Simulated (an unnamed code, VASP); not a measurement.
# One calculation of As, two programs

Contents of INCAR:

```
PREC = Accurate ; ENCUT = 600
EDIFF = 1E-6 ; ISMEAR = 0
SIGMA = 0.1 ; LREAL = F
LASPH = T ; NELM = 60
ALGO = Normal ; ISIF = 3
LWAVE = F ; LCHARG = F
GGA = PE ; IBRION = 2
NSW = 90 ; EDIFFG = -0.04
```

The input KPOINTS:

```
regular mesh
0
Gamma
  6 6 4
```

The input POSCAR:

```
As
1.0
    3.8322932247      0.0000000000      0.0000000000
   -1.9161466124      3.3188632874      0.0000000000
    0.0000000000      0.0000000000      6.3232838208
As
4
Direct
    0.3333333333      0.6666666667      0.4375000000
    0.6666666667      0.3333333333      0.9375000000
    0.6666666667      0.3333333333      0.5625000000
    0.3333333333      0.6666666667      0.0625000000
```

Input for the unnamed code:

```yaml
crystal:
  lattice:
    - [3.8322932247, 0.0, 0.0]
    - [-1.9161466124, 3.3188632874, 0.0]
    - [0.0, 0.0, 6.3232838208]
  atoms:
    - { symbol: As, position: [0.3333333333, 0.6666666667, 0.4375] }
    - { symbol: As, position: [0.6666666667, 0.3333333333, 0.9375] }
    - { symbol: As, position: [0.6666666667, 0.3333333333, 0.5625] }
    - { symbol: As, position: [0.3333333333, 0.6666666667, 0.0625] }
basis:
  ecutwfc: 420
kpoints:
  mp_grid: { grid: [6, 6, 4] }
hamiltonian:
  xc: pbe
scf:
  occupations: { method: gaussian, width: 0.1 }
  lower_state_search: "off"
output:
  forces: true
  stress: true
  eigenvalues: true
relax:
  adjacent_minimum: "off"
  f_tol: 0.04
  max_steps: 70
  cell: { stress_tol: 0.4 }
```

Alike in both runs: task relaxation of cell and atoms; functional PBE; k mesh 6 × 6 × 4; occupations gaussian, width 0.1 eV; no spin polarisation.

```csv
,VASP,unnamed code
version,VASP 6.6.1,unnamed code
potentials or method,"VASP PAW PBE potentials, release 64 (As), cutoff 600 eV","scalar-relativistic, plane waves, PAW"
valence electrons in the cell,20,60
```

The unnamed code gave:

```
gap on the k mesh at the Fermi level, each at its own relaxed structure (eV) : none
relaxed volume (Å³/atom)                                                     : 26.56
relaxed length of the cell vector where the two differ most in proportion (Å)              : 4.615
```

Problem. Which values does VASP return?

Solution. gap on the k mesh at the Fermi level, each at its own relaxed structure (eV): none; relaxed volume (Å³/atom): 26.78; relaxed length of the cell vector where the two differ most in proportion (Å): 4.629.

A gap of «none» marks a metal or a gap that the smearing closes. VASP's potentials hold 20 valence electrons a cell and the unnamed code's 60, so a difference there can come from the potentials and not from the codes.

Noted on VASP's run: the volume moved by over 15 %.
